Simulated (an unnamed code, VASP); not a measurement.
**Two plane-wave programs on Sb**

INCAR

```
SYSTEM = Sb
ALGO = Normal ; EDIFF = 1E-7
EDIFFG = -0.05 ; ENCUT = 500
GGA = PS ; GGA_COMPAT = .False.
IBRION = 2 ; ISIF = 3
ISMEAR = 0 ; LASPH = .True.
LCHARG = .False. ; LREAL = .False.
LWAVE = .False. ; NELM = 120
NELMIN = 4 ; NSW = 80
PREC = Accurate ; SIGMA = 0.1
```

File KPOINTS:

```
k-points
0
Gamma
  10 10 10
  0 0 0
```

Contents of POSCAR:

```
Sb
1.0
    0.0000000000      1.7890535127      1.7890535127
    1.7890535127      0.0000000000      1.7890535127
    1.7890535127      1.7890535127      0.0000000000
Sb
1
Direct
    0.0000000000      0.0000000000      0.0000000000
```

Input for the unnamed code:

```yaml
crystal:
  lattice:
    - [0.0, 1.7890535127, 1.7890535127]
    - [1.7890535127, 0.0, 1.7890535127]
    - [1.7890535127, 1.7890535127, 0.0]
  atoms:
    - { symbol: Sb, position: [0.0, 0.0, 0.0] }
basis:
  ecutwfc: 420
kpoints:
  mp_grid: { grid: [10, 10, 10] }
hamiltonian:
  xc: pbesol
scf:
  occupations: { method: gaussian, width: 0.1 }
output:
  forces: true
  stress: true
  eigenvalues: true
relax:
  adjacent_minimum: "off"
  f_tol: 0.05
  max_steps: 60
  cell: { stress_tol: 0.5 }
```

Alike in both runs: task relaxation of cell and atoms; functional PBEsol; k mesh 10 × 10 × 10; occupations gaussian, width 0.1 eV; no spin polarisation.

|  | VASP | unnamed code |
| --- | --- | --- |
| version | VASP 6.6.1 | unnamed code |
| potentials or method | VASP PAW PBE potentials, release 64 (Sb), cutoff 500 eV | scalar-relativistic, plane waves, PAW |
| valence electrons in the cell | 5 | 15 |

```csv
,VASP,unnamed code,unnamed code less VASP
"gap on the k mesh at the Fermi level, each at its own relaxed structure (eV)",none,none,-
relaxed volume (Å³/atom),26.05,26.22,+0.171
relaxed cell length with the largest relative difference (Å),3.327,3.335,+0.0073
```

VASP's potentials were made for PBE, not for PBEsol. A gap of «none» marks a metal or a gap that the smearing closes. VASP's potentials hold 5 valence electrons a cell and the unnamed code's 15, so a difference there can come from the potentials and not from the codes.

Neither program's run includes spin-orbit coupling. Noted on VASP's run: the volume moved by over 15 %.

Cost of the runs:

|  | unnamed code | VASP |
| --- | --- | --- |
| wall time | 7 s | not given |
| run on | 1 thread | 1 core |
| processor | Arm Neoverse V2 | AMD EPYC 7R13 |
| launch command | `dft run input.yaml --threads 1 --pin off --max-ram 2560MiB --backend cpu --events-out ev --progress --plain --runs-dir out` | `mpirun -np 1 vasp_std > vasp.out` |

Each time is that of a single run on a host shared with other jobs, which can slow it. The unnamed code's time covers its whole relaxation, of 11 steps. The unnamed code was a development build.
